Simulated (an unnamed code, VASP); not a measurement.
## ScSi2 in VASP and in the unnamed code

```
CELL_PARAMETERS angstrom
3.66000 0.00000 0.00000
-1.83000 3.16965 0.00000
0.00000 0.00000 3.87000
ATOMIC_POSITIONS crystal
Sc 0.00000 0.00000 0.00000
Si 0.31967 0.66667 0.50000
Si 0.66667 0.33333 0.50000
```

Alike in both runs: task single point; functional PBE; dispersion D3(BJ); k mesh 10 × 10 × 8; no spin polarisation.

|  | VASP | unnamed code |
| --- | --- | --- |
| version | VASP 6.6.1 | unnamed code |
| potentials or method | VASP PAW PBE potentials, release 64 (Sc_sv, Si) | plane waves, PAW |
| plane-wave cutoff (eV) | 520 | 420 |
| occupations | methfessel-paxton of order 1, width 0.1 eV | cold |
| valence electrons in the cell | 19 | 19 |

The unnamed code gave:

```
rms of the force components (eV/Å) : 0.601
```

Question: Estimate VASP's values.

Answer: rms of the force components (eV/Å): 0.603.

Atom by atom the forces differ by 0.002 eV/Å (rms over components).
